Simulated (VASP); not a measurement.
# Cd2TeO (C2/m) in VASP: single point with PBE

Aim: the single point of Cd2TeO with PBE.

All numbers are computed with VASP 6.6.1; they aren't measurements. Logs are shortened: lines on timing, memory, paths and dates and some standing lists are left out, and cuts for length are marked.

### Step 1. The cell of the first run

Symmetry: C2/m, No. 12, monoclinic system. The conventional cell has a = 13.384 Å, b = 4.162 Å, c = 3.407 Å, α = 90.00°, β = 101.20°, γ = 90.00°. Cd (site symmetry m) has 6 Cd at 2.93 to 3.41 Å and 2 Te at 3.06 to 3.23 Å and 5 O at 3.70 to 3.94 Å within 4.0 Å. Te (site symmetry 2/m) has 2 O at 2.08 Å within 2.8 Å. Within 2.8 Å of O (site symmetry 2/m) lie 2 Te at 2.08 Å.

The cell was generated, and may not be a known phase.

### Step 2. Single point, PBE

Input file INCAR:

```
  PREC = Accurate
  ENCUT = 600
  EDIFF = 1E-6
  ISMEAR = 0
  SIGMA = 0.15
  LREAL = F
  LASPH = T
  NELM = 120
  ALGO = Normal
  ISIF = 2
  LWAVE = F
  LCHARG = F
  GGA = PE
  NBANDS = 26
  GGA_COMPAT = F
```

Input file KPOINTS:

```
Automatic mesh
0
Gamma
  3 3 4
```

Input file POSCAR:

```
Cd2TeO
1.0
    6.6691688853     -2.0811748417      0.5524825589
    6.6691688853      2.0811748417      0.5524825589
   -0.9351801325      0.0000000000      3.2762184717
Cd Te O
2 1 1
Direct
    0.7991567022      0.7991567022      0.3001852363
    0.2008432978      0.2008432978      0.6998147637
    0.0000000000      0.0000000000      0.0000000000
    0.5000000000      0.5000000000      0.0000000000
```

Potentials or basis: VASP PAW PBE potentials, release 64 (Cd, Te, O).

Run with:

```console
> cat potpaw_PBE.64/Cd/POTCAR potpaw_PBE.64/Te/POTCAR potpaw_PBE.64/O/POTCAR > POTCAR
> mpirun -np 1 vasp_std > vasp.out
```

OUTCAR:

```text
PREC = Accurate
   ENCUT = 600
   EDIFF = 1E-6
   ISMEAR = 0
   LREAL = F
   LASPH = T
   NELM = 120
   ISIF = 2
   GGA = PE

 ion  position               nearest neighbor table
   1  0.799  0.799  0.300-   2 2.93   2 2.93   2 3.03   2 3.03   3 3.06   3 3.23
   2  0.201  0.201  0.700-   1 2.93   1 2.93   1 3.03   1 3.03   3 3.06   3 3.23
   3  0.000  0.000  0.000-   4 2.08   4 2.08   1 3.06   2 3.06   2 3.23   1 3.23
   4  0.500  0.500  0.000-   3 2.08   3 2.08

  LATTYP: Found a base centered monoclinic cell.
 ALAT       =    13.3840278838
 B/A-ratio  =     0.3109937994
 C/A-ratio  =     0.2545628561
 COS(beta)  =    -0.1941570769

  Lattice vectors:

 A1 = (   6.6691688853,  -2.0811748417,   0.5524825589)
 A2 = (   6.6691688853,   2.0811748417,   0.5524825589)
 A3 = (  -0.9351801325,   0.0000000000,   3.2762184717)

Analysis of symmetry for initial positions (statically):
=====================================================================
 Subroutine PRICEL returns:
 Original cell was already a primitive cell.

 Routine SETGRP: Setting up the symmetry group for a
 base centered monoclinic supercell.

 Subroutine GETGRP returns: Found  4 space group operations
 (whereof  4 operations were pure point group operations)
 out of a pool of  4 trial point group operations.

The static configuration has the point symmetry C_2h.

Analysis of symmetry for dynamics (positions and initial velocities):
=====================================================================
 Subroutine PRICEL returns:
 Original cell was already a primitive cell.

 Routine SETGRP: Setting up the symmetry group for a
 base centered monoclinic supercell.

 Subroutine GETGRP returns: Found  4 space group operations
 (whereof  4 operations were pure point group operations)
 out of a pool of  4 trial point group operations.

The dynamic configuration has the point symmetry C_2h.

 Subroutine INISYM returns: Found  4 space group operations
 (whereof  4 operations are pure point group operations),
 and found     1 'primitive' translations

----------------------------------------------------------------------------------------

                                     Primitive cell

  volume of cell :      93.0965

  direct lattice vectors                    reciprocal lattice vectors
     6.669168885 -2.081174842  0.552482559     0.073239982 -0.240248916  0.020905985
     6.669168885  2.081174842  0.552482559     0.073239982  0.240248916  0.020905985
    -0.935180132  0.000000000  3.276218472    -0.024701535  0.000000000  0.298179021

  length of vectors
     7.008162335  7.008162335  3.407076365     0.252033127  0.252033127  0.299200425

  position of ions in fractional coordinates (direct lattice)
     0.799156702  0.799156702  0.300185236
     0.200843298  0.200843298  0.699814764
     0.000000000  0.000000000  0.000000000
     0.500000000  0.500000000  1.000000000

  ion indices of the primitive-cell ions
   primitive index   ion index
                 1           1
                 2           2
                 3           3
                 4           4

----------------------------------------------------------------------------------------

 KPOINTS: Automatic mesh

Automatic generation of k-mesh.
 Grid dimensions read from file:
 generate k-points for:    3    3    4

 Generating k-lattice:

  Cartesian coordinates                     Fractional coordinates (reciprocal lattice)
     0.024413327 -0.080082972  0.006968662     0.333333333  0.000000000  0.000000000
     0.024413327  0.080082972  0.006968662     0.000000000  0.333333333  0.000000000
    -0.006175384  0.000000000  0.074544755    -0.000000000 -0.000000000  0.250000000

  Length of vectors
     0.084011042  0.084011042  0.074800106

  Shift w.r.t. Gamma in fractional coordinates (k-lattice)
     0.000000000  0.000000000  0.000000000

 Subroutine IBZKPT returns following result:
 ===========================================

 Found     14 irreducible k-points:

 Following reciprocal coordinates:
            Coordinates               Weight
  0.000000  0.000000  0.000000      1.000000
  0.333333 -0.000000  0.000000      4.000000
  0.333333  0.333333  0.000000      2.000000
 -0.333333  0.333333  0.000000      2.000000
  0.000000  0.000000  0.250000      2.000000
  0.333333 -0.000000  0.250000      4.000000
 -0.333333  0.000000  0.250000      4.000000
  0.333333  0.333333  0.250000      2.000000
 -0.333333  0.333333  0.250000      4.000000
 -0.333333 -0.333333  0.250000      2.000000
  0.000000  0.000000  0.500000      1.000000
  0.333333 -0.000000  0.500000      4.000000
  0.333333  0.333333  0.500000      2.000000
 -0.333333  0.333333  0.500000      2.000000
   k-points           NKPTS =     14   k-points in BZ     NKDIM =     14   number of bands    NBANDS=     26
   number of dos      NEDOS =    301   number of ions     NIONS =      4
   total plane-waves  NPLWV =  87808
   dimension x,y,z NGX =    56 NGY =   56 NGZ =   28
   dimension x,y,z NGXF=   112 NGYF=  112 NGZF=   56
   ions per type =               2   1   1
   NGX,Y,Z   is equivalent  to a cutoff of  13.28, 13.28, 13.66 a.u.
   NGXF,Y,Z  is equivalent  to a cutoff of  26.57, 26.57, 27.32 a.u.
 SYSTEM =  unknown system
   PREC   = accura    normal or accurate (medium, high low for compatibility)
   ISTART =      0    job   : 0-new  1-cont  2-samecut
   ICHARG =      2    charge: 1-file 2-atom 10-const
   ISPIN  =      1    spin polarized calculation?
   LNONCOLLINEAR =      F non collinear calculations
   LSORBIT =      F    spin-orbit coupling
   LASPH  =      T    aspherical Exc in radial PAW
   ENCUT  =  600.0 eV  44.10 Ry    6.64 a.u.  14.00 14.00  6.80*2*pi/ulx,y,z
   NELM   =    120;   NELMIN=  2; NELMDL= -5     # of ELM steps
   EDIFF  = 0.1E-05   stopping-criterion for ELM
   LREAL  =      F    real-space projection
   EDIFFG = 0.1E-04   stopping-criterion for IOM
   NSW    =      0    number of steps for IOM
   IBRION =     -1    ionic relax: 0-MD 1-quasi-New 2-CG
   NFREE  =      0    steps in history (QN), initial steepest desc. (CG)
   ISIF   =      2    stress and relaxation
   ISYM   =      2    0-nonsym 1-usesym 2-fastsym
   POTIM  = 0.5000    time-step for ionic-motion
   TEBEG  =    0.0;   TEEND  =   0.0 temperature during run
   PSTRESS=    0.0 pullay stress
   NELECT =      36.0000    total number of electrons
   NUPDOWN=      -1.0000    fix difference up-down
   EMIN   =  10.00;   EMAX   =-10.00  energy-range for DOS
   EFERMI =   0.00;   METHOD = LEGACY
   ISMEAR =     0;   SIGMA  =   0.15  broadening in eV -4-tet -1-fermi 0-gaus
   EFERMI_NEDOS =   21; number of points for ismear=-14 and -15
   IALGO  =     38    algorithm
   IMIX   =      4    mixing-type and parameters
     AMIX     =   0.40;   BMIX     =  1.00
     AMIX_MAG =   1.60;   BMIX_MAG =  1.00
  volume/ion in A,a.u.               =      23.27       157.06
  Fermi-wavevector in a.u.,A,eV,Ry     =   1.192700  2.253876 19.354745  1.422534
  Thomas-Fermi vector in A             =   2.328732
   LORBIT       =      0    0 simple, 1 ext, 2 COOP (PROOUT), +10 PAW based schemes
   GGA     = PE    functional components
   LHFCALC =     F    Hartree Fock is set to
   AEXX    =    0.0000 exact exchange contribution
   IVDW    =     0    specifies the selected vdW correction
   LEPSILON=     F    determine dielectric tensor
   LRPA    =     F    only Hartree local field effects (RPA)
 non-spin polarized calculation
 Gauss-broadening in eV      SIGMA  =   0.15
  energy-cutoff  :      600.00
  volume of cell :       93.10
 maximum number of plane-waves:      3126
   NGX = 27   NGY = 27   NGZ = 13

 number of electron      36.0000006 magnetization

 Free energy of the ion-electron system (eV)
  ---------------------------------------------------
  ext. energy  EPLUGINS =         0.00000000
  ---------------------------------------------------
  free energy    TOTEN  =       -10.47890816 eV

  energy without entropy =      -10.46811512  energy(sigma->0) =      -10.47351164

 E-fermi :   3.0867     XC(G=0):  -9.7069

 val. band max:        2.8592836796   @ k =  -0.3333   0.3333   0.2500
 cond. band min:       3.1702556517   @ k =  -0.3333  -0.3333   0.2500
 fundamental gap:      0.3109719721
 Fermi energy:         3.0867278649

 k-point     1 :       0.0000    0.0000    0.0000
  band No.  band energies     occupation
      1     -15.1659      2.00000
      2      -7.2056      2.00000
      3      -6.0514      2.00000
      4      -5.7756      2.00000
      5      -5.6516      2.00000
      6      -5.5598      2.00000
[... 18 lines left out ...]
     25      10.0835      0.00000
     26      12.1667      0.00000

 k-point     2 :       0.3333   -0.0000    0.0000
  band No.  band energies     occupation
      1     -14.9059      2.00000
      2      -9.1831      2.00000
      3      -5.9513      2.00000
      4      -5.7735      2.00000
      5      -5.7562      2.00000
      6      -5.6674      2.00000
[... 18 lines left out ...]
     25      11.2265      0.00000
     26      13.0109      0.00000

 k-point     3 :       0.3333    0.3333    0.0000
  band No.  band energies     occupation
      1     -15.1645      2.00000
      2      -7.1813      2.00000
      3      -6.0193      2.00000
      4      -5.7780      2.00000
      5      -5.5706      2.00000
      6      -5.5666      2.00000
[... 18 lines left out ...]
     25      10.7342      0.00000
     26      11.4871      0.00000

 k-point     4 :      -0.3333    0.3333    0.0000
  band No.  band energies     occupation
      1     -14.9052      2.00000
      2      -9.1757      2.00000
      3      -5.9466      2.00000
      4      -5.7721      2.00000
      5      -5.7532      2.00000
      6      -5.6212      2.00000
[... 18 lines left out ...]
     25      12.1500      0.00000
     26      12.7425      0.00000
[... 206 lines left out ...]
      1     -14.7656      2.00000
      2      -8.2202      2.00000
      3      -5.8661      2.00000
      4      -5.8142      2.00000
      5      -5.7702      2.00000
      6      -5.6360      2.00000
[... 18 lines left out ...]
     25      10.2672      0.00000
     26      10.7738      0.00000

 k-point    13 :       0.3333    0.3333    0.5000
  band No.  band energies     occupation
      1     -14.9652      2.00000
      2      -6.3251      2.00000
      3      -5.9960      2.00000
      4      -5.9407      2.00000
      5      -5.9241      2.00000
      6      -5.5842      2.00000
[... 18 lines left out ...]
     25      10.6399      0.00000
     26      11.4405      0.00000

 k-point    14 :      -0.3333    0.3333    0.5000
  band No.  band energies     occupation
      1     -14.7655      2.00000
      2      -8.2191      2.00000
      3      -5.8724      2.00000
      4      -5.8081      2.00000
      5      -5.7715      2.00000
      6      -5.6592      2.00000
[... 18 lines left out ...]
     25       9.3914      0.00000
     26      10.7657      0.00000

------------------------ aborting loop because EDIFF is reached ----------------------------------------

  FORCE on cell =-STRESS in cart. coord.  units (eV):
  Direction    XX          YY          ZZ          XY          YZ          ZX
  --------------------------------------------------------------------------------------
  -------------------------------------------------------------------------------------
  Total        0.2184015      0.1013315      0.2331499      0.0000000      0.0000000      0.1739834
  in kB        3.7586592      1.7439011      4.0124770      0.0000000      0.0000000      2.9942296
  external PRESSURE =       3.1716791 kB  Pullay stress =       0.0000000 kB

 VOLUME and BASIS-vectors are now :
 -----------------------------------------------------------------------------
  energy-cutoff  :      600.00
  volume of cell :       93.10
      direct lattice vectors                 reciprocal lattice vectors
     6.669168885 -2.081174842  0.552482559     0.073239982 -0.240248916  0.020905985
     6.669168885  2.081174842  0.552482559     0.073239982  0.240248916  0.020905985
    -0.935180132  0.000000000  3.276218472    -0.024701535  0.000000000  0.298179021

 POSITION                                       TOTAL-FORCE (eV/Angst)
 -----------------------------------------------------------------------------------
     10.37869      0.00000      1.86651        -0.026264      0.000000     -0.032955
      2.02446      0.00000      2.51467         0.026264      0.000000      0.032955
      0.00000      0.00000      0.00000         0.000000      0.000000      0.000000
      6.66917      0.00000      0.55248        -0.000000      0.000000      0.000000
 -----------------------------------------------------------------------------------
    total drift:                               -0.000000     -0.000000      0.000000

  FREE ENERGIE OF THE ION-ELECTRON SYSTEM (eV)
  ---------------------------------------------------
  free  energy   TOTEN  =       -10.4789081615 eV

  energy  without entropy=      -10.4681151225  energy(sigma->0) =      -10.47351164
```

Wall time 50 s (1 thread of Intel Xeon 8481C, shared host); peak memory 0.29 GiB.

Results:

```
Free energy            : -10.4789 eV
Pressure               : 0.3 GPa
Largest force          : 0.042 eV/Å
Band gap on the k mesh : zero (bands 18 and 19 overlap by 2.97 eV)
```

Forces in eV/Å, atoms in the order of the input:
```
Cd  -0.026  0.000 -0.033
Cd   0.026  0.000  0.033
Te   0.000  0.000  0.000
O    0.000  0.000  0.000
```

Caveat: the k points lie up to 0.53 Å⁻¹ apart, too coarse for converged energies and pressures of a metal; spin-orbit coupling is left out, which moves the levels of the heavy elements.

The gap in the log of VASP goes by the Fermi energy; the results here count the filled bands.